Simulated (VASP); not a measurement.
# AgCl (Fm-3m) in VASP: notebook

Runs on AgCl. Level: PBEsol. Tasks: elastic constants.

Everything below comes from runs of VASP 6.6.1. Logs are shortened: lines on timing, memory, paths and dates and some standing lists are left out, and cuts for length are marked.

## 1. The cell of the first run

Symmetry: Fm-3m, No. 225, cubic system. Conventional cell: a = 5.389 Å, b = 5.389 Å, c = 5.389 Å, α = 90.00°, β = 90.00°, γ = 90.00°. Ag (site symmetry m-3m) has 6 Cl at 2.69 Å within 3.6 Å. Within 3.6 Å of Cl (site symmetry m-3m) lie 6 Ag at 2.69 Å.

## 2. Elastic constants, PBEsol

INCAR reads:

```
PREC = Accurate
ENCUT = 600
EDIFF = 1E-8
ISMEAR = 0
SIGMA = 0.01
LREAL = False
LASPH = True
NELM = 60
ALGO = Normal
ISIF = 3
LWAVE = False
LCHARG = False
GGA = PS
IBRION = 6
NFREE = 2
POTIM = 0.015
NSW = 1
```

KPOINTS reads:

```
regular mesh
0
Gamma
  8 8 8
```

POSCAR reads:

```
AgCl
1.0
    0.0000000000      2.6947308242      2.6947308242
    2.6947308242      0.0000000000      2.6947308242
    2.6947308242      2.6947308242      0.0000000000
Ag Cl
1 1
Direct
    0.0000000000      0.0000000000      0.0000000000
    0.5000000000      0.5000000000      0.5000000000
```

Potentials or basis: VASP PAW PBE potentials, release 64 (Ag, Cl).

Run with:

```
cat potpaw_PBE.64/Ag/POTCAR potpaw_PBE.64/Cl/POTCAR > POTCAR
mpirun -np 1 vasp_std > vasp.out
```

OUTCAR:

```text
PREC = Accurate
   ENCUT = 600
   EDIFF = 1E-8
   ISMEAR = 0
   LREAL = False
   LASPH = True
   NELM = 60
   ISIF = 3
   GGA = PS
   IBRION = 6
   NFREE = 2
   POTIM = 0.015
   NSW = 1

 ion  position               nearest neighbor table
   1  0.000  0.000  0.000-   2 2.69   2 2.69   2 2.69   2 2.69   2 2.69   2 2.69
   2  0.500  0.500  0.500-   1 2.69   1 2.69   1 2.69   1 2.69   1 2.69   1 2.69

  LATTYP: Found a face centered cubic cell.
 ALAT       =     5.3894616484

  Lattice vectors:

 A1 = (   0.0000000000,   2.6947308242,   2.6947308242)
 A2 = (   2.6947308242,   0.0000000000,   2.6947308242)
 A3 = (   2.6947308242,   2.6947308242,   0.0000000000)

Analysis of symmetry for initial positions (statically):
=====================================================================
 Subroutine PRICEL returns:
 Original cell was already a primitive cell.

 Routine SETGRP: Setting up the symmetry group for a
 face centered cubic supercell.

 Subroutine GETGRP returns: Found 48 space group operations
 (whereof 48 operations were pure point group operations)
 out of a pool of 48 trial point group operations.

The static configuration has the point symmetry O_h .

Analysis of symmetry for dynamics (positions and initial velocities):
=====================================================================
 Subroutine PRICEL returns:
 Original cell was already a primitive cell.

 Routine SETGRP: Setting up the symmetry group for a
 face centered cubic supercell.

 Subroutine GETGRP returns: Found 48 space group operations
 (whereof 48 operations were pure point group operations)
 out of a pool of 48 trial point group operations.

The dynamic configuration has the point symmetry O_h .

 Subroutine INISYM returns: Found 48 space group operations
 (whereof 48 operations are pure point group operations),
[... 717 lines left out ...]
      4       0.1899      2.00000
      5       2.3785      2.00000
      6       2.4599      2.00000
      7       2.7489      2.00000
      8       3.7062      2.00000
      9       4.2609      2.00000
     10       9.8593      0.00000
     11      10.2385      0.00000
     12      12.8680      0.00000
     13      13.2424      0.00000

 [... further k-points ...]

------------------------ aborting loop because EDIFF is reached ----------------------------------------

  FORCE on cell =-STRESS in cart. coord.  units (eV):
  Direction    XX          YY          ZZ          XY          YZ          ZX
  --------------------------------------------------------------------------------------
  -------------------------------------------------------------------------------------
  Total        0.4697761      0.4659463      0.4659463      0.0000000      0.0000000     -0.0000000
  in kB       19.2320380     19.0752501     19.0752501      0.0000000      0.0000000     -0.0000000
  external PRESSURE =      19.1275127 kB  Pullay stress =       0.0000000 kB
[... 17 lines left out ...]
  FREE ENERGIE OF THE ION-ELECTRON SYSTEM (eV)
  ---------------------------------------------------
  free  energy   TOTEN  =        -6.0536746512 eV

  energy  without entropy=       -6.0536746512  energy(sigma->0) =       -6.05367465

 INTERNAL STRAIN TENSORS FROM STRAINED CELLS
 ============================================

 INTERNAL STRAIN TENSOR FOR ION    1 for displacements in x,y,z  (eV/Angst):
          X           Y           Z          XY          YZ          ZX
  --------------------------------------------------------------------------------
  x     0.00000     0.00000    -0.00000     0.00000     0.00000     0.00000
  y    -0.00000     0.00000     0.00000    -0.00000     0.00000     0.00000
  z     0.00000    -0.00000    -0.00000     0.00000    -0.00000     0.00000

 INTERNAL STRAIN TENSORS FROM DISPLACED ATOMS
 ============================================

 INTERNAL STRAIN TENSOR FOR ION    1 for displacements in x,y,z  (eV/Angst):
          X           Y           Z          XY          YZ          ZX
  --------------------------------------------------------------------------------
  x     0.00000     0.00000     0.00000     0.00000     0.00000     0.00000
  y     0.00000     0.00000     0.00000     0.00000     0.00000     0.00000
  z     0.00000     0.00000     0.00000     0.00000     0.00000     0.00000

 INTERNAL STRAIN TENSOR FOR ION    2 for displacements in x,y,z  (eV/Angst):
          X           Y           Z          XY          YZ          ZX
  --------------------------------------------------------------------------------
  x     0.00000     0.00000     0.00000     0.00000     0.00000     0.00000
  y     0.00000     0.00000     0.00000     0.00000     0.00000     0.00000
  z     0.00000     0.00000     0.00000     0.00000     0.00000     0.00000

 Eigenvectors and eigenvalues of the dynamical matrix
 ----------------------------------------------------

   1 f  =    3.911241 THz    24.575049 2PiTHz  130.464940 cm-1    16.175584 meV
             X         Y         Z           dx          dy          dz
      0.000000  0.000000  0.000000     0.000000    0.000000   -0.497007
      2.694731  2.694731  2.694731     0.000000   -0.000000    0.867747
[... 21 lines left out ...]
   6 f/i=    0.001596 THz     0.010029 2PiTHz    0.053242 cm-1     0.006601 meV
             X         Y         Z           dx          dy          dz
      0.000000  0.000000  0.000000     0.400836   -0.430781    0.637763
      2.694731  2.694731  2.694731     0.229581   -0.246732    0.365283

--------------------------------------------------------------------------------------------------------

 ELASTIC MODULI CONTR FROM IONIC RELAXATION (kBar)
 Direction    XX          YY          ZZ          XY          YZ          ZX
 --------------------------------------------------------------------------------
 XX           0.0000      0.0000      0.0000      0.0000      0.0000      0.0000
 YY           0.0000      0.0000      0.0000      0.0000      0.0000      0.0000
 ZZ           0.0000      0.0000      0.0000      0.0000      0.0000      0.0000
 XY           0.0000      0.0000      0.0000      0.0000      0.0000      0.0000
 YZ           0.0000      0.0000      0.0000      0.0000      0.0000      0.0000
 ZX           0.0000      0.0000      0.0000      0.0000      0.0000      0.0000
 --------------------------------------------------------------------------------

 TOTAL ELASTIC MODULI (kBar)
 Direction    XX          YY          ZZ          XY          YZ          ZX
 --------------------------------------------------------------------------------
 XX         943.8448    507.4206    507.4206      0.0000      0.0000      0.0000
 YY         507.4206    943.8448    507.4206     -0.0000     -0.0000     -0.0000
 ZZ         507.4206    507.4206    943.8448      0.0000      0.0000     -0.0000
 XY           0.0000     -0.0000      0.0000     35.7845      0.0000     -0.0000
 YZ           0.0000     -0.0000      0.0000      0.0000     35.7845      0.0000
 ZX           0.0000     -0.0000     -0.0000     -0.0000      0.0000     35.7845
 --------------------------------------------------------------------------------
```

It took 5 min on 1 thread of Intel Xeon 6975P-C (Granite Rapids), shared host; peak memory 0.31 GiB.

What came out:

| Quantity | Value |
| --- | --- |
| Elastic constants C11, C12, C44 | 96, 53, 4 GPa |
| Voigt bulk modulus | 67 GPa |
| Highest phonon frequency at Γ, LO-TO splitting left out | 130 cm⁻¹ |

Phonon frequencies in cm⁻¹ (negative: imaginary):
| q point | frequencies |
| --- | --- |
| (0.000, 0.000, 0.000) | 0 0 0 130 130 130 |

Elastic tensor in Voigt notation (GPa, in the Cartesian axes of the cell as first typed):
```
96 53 53  0  0  0
53 96 53  0  0  0
53 53 96  0  0  0
 0  0  0  4  0  0
 0  0  0  0  4  0
 0  0  0  0  0  4
```

Clamped-ion elastic tensor (GPa):
```
96 53 53  0  0  0
53 96 53  0  0  0
53 53 96  0  0  0
 0  0  0  4  0  0
 0  0  0  0  4  0
 0  0  0  0  0  4
```

Pressure term: the cell is under a pressure of 1.9 GPa, the mean of the first three numbers on OUTCAR's first "in kB" line. That line isn't among those quoted here. With IBRION = 6, VASP's tables follow a convention in which the nine constants of the upper-left block (C11, C12, …, C33) lack the cell's pressure, while stability, moduli and sound speeds follow from the slopes of stress against strain, which include it. So 1.9 GPa was added to those nine, and the others, such as C44, are unchanged. That makes C11 96 GPa in place of 94, and the Voigt bulk modulus 67 GPa in place of 65. The table in the OUTCAR excerpt is as VASP printed it.

Caveat: the cell is under stress, which shifts elastic constants; the PAW data sets were made with another functional, which shifts forces and pressure a little.

## 3. Elastic constants, PBEsol

This run uses another cell than the first one, of 19.87 Å³/atom.

INCAR reads:

```
SYSTEM = AgCl
PREC = Accurate
ENCUT = 600
EDIFF = 1E-8
ISMEAR = 0
SIGMA = 0.01
LREAL = .False.
LASPH = .True.
NELM = 80
ALGO = Normal
ISIF = 3
LWAVE = .False.
LCHARG = .False.
GGA = PS
NBANDS = 16
IBRION = 6
NFREE = 2
POTIM = 0.015
NSW = 1
```

KPOINTS reads:

```
regular mesh
0
Gamma
  8 8 8
  0 0 0
```

POSCAR reads:

```
AgCl
1.0
    0.0000000000      2.7084881540      2.7084881540
    2.7084881540      0.0000000000      2.7084881540
    2.7084881540      2.7084881540      0.0000000000
Ag Cl
1 1
Direct
    0.0000000000      0.0000000000      0.0000000000
    0.5000000000      0.5000000000      0.5000000000
```

Potentials or basis: VASP PAW PBE potentials, release 64 (Ag, Cl).

Run with:

```
cat potpaw_PBE.64/Ag/POTCAR potpaw_PBE.64/Cl/POTCAR > POTCAR
mpirun -np 1 vasp_std > vasp.out
```

Wall time 5.7 min (1 thread of Intel Xeon 6975P-C (Granite Rapids), shared host); peak memory 0.35 GiB.

The run converged. Its results:

```yaml
Elastic_constants_C11_C12_C44: 87, 50, 4 GPa
Voigt_bulk_modulus: 62 GPa
Highest_phonon_frequency_at_Γ_LO-TO_splitting_left_out: 123 cm⁻¹
```

Phonon frequencies in cm⁻¹ (negative: imaginary):
| q point | frequencies |
| --- | --- |
| (0.000, 0.000, 0.000) | 0 0 0 123 123 123 |

Elastic tensor in Voigt notation (GPa, in the Cartesian axes of the cell as first typed):
```
87 50 50  0  0  0
50 87 50  0  0  0
50 50 87  0  0  0
 0  0  0  4  0  0
 0  0  0  0  4  0
 0  0  0  0  0  4
```

Clamped-ion elastic tensor (GPa):
```
87 50 50  0  0  0
50 87 50  0  0  0
50 50 87  0  0  0
 0  0  0  4  0  0
 0  0  0  0  4  0
 0  0  0  0  0  4
```

Pressure term: here the cell is under a pressure of 0.93 GPa, so 0.93 GPa was added to the nine constants of the upper-left block (C11, C12, …, C33). That makes C11 87 GPa in place of 86, and the Voigt bulk modulus 62 GPa in place of 61.

Caveat: the PAW data sets were made with another functional, which shifts forces and pressure a little.

## 4. Elastic constants, PBEsol

This run uses another cell than the first one, of 20.21 Å³/atom.

INCAR: that of step 3 with these lines changed.

```diff
@@ -12,5 +12,4 @@
 LWAVE = .False.
-LCHARG = .False.
+LCHARG = .True.
 GGA = PS
-NBANDS = 16
 IBRION = 6
```

KPOINTS is that of step 3.

POSCAR reads:

```
AgCl
1.0
    0.0000000000      2.7237519381      2.7237519381
    2.7237519381      0.0000000000      2.7237519381
    2.7237519381      2.7237519381      0.0000000000
Ag Cl
1 1
Direct
    0.0000000000      0.0000000000      0.0000000000
    0.5000000000      0.5000000000      0.5000000000
```

Run with:

```
cat potpaw_PBE.64/Ag/POTCAR potpaw_PBE.64/Cl/POTCAR > POTCAR
mpirun -np 1 vasp_std > vasp.out
```

Run time: 4.5 min. Hardware: 1 thread of Intel Xeon 6975P-C (Granite Rapids), shared host; peak memory 0.32 GiB.

It converged, with:

```yaml
Elastic_constants_C11_C12_C44: 78, 47, 5 GPa
Voigt_bulk_modulus: 57 GPa
Highest_phonon_frequency_at_Γ_LO-TO_splitting_left_out: 116 cm⁻¹
```

Phonon frequencies in cm⁻¹ (negative: imaginary):
| q point | frequencies |
| --- | --- |
| (0.000, 0.000, 0.000) | 0 0 0 116 116 116 |

Elastic tensor in Voigt notation (GPa, in the Cartesian axes of the cell as first typed):
```
78 47 47  0  0  0
47 78 47  0  0  0
47 47 78  0  0  0
 0  0  0  5  0  0
 0  0  0  0  5  0
 0  0  0  0  0  5
```

Clamped-ion elastic tensor (GPa):
```
78 47 47  0  0  0
47 78 47  0  0  0
47 47 78  0  0  0
 0  0  0  5  0  0
 0  0  0  0  5  0
 0  0  0  0  0  5
```

Caveat: the PAW data sets were made with another functional, which shifts forces and pressure a little.
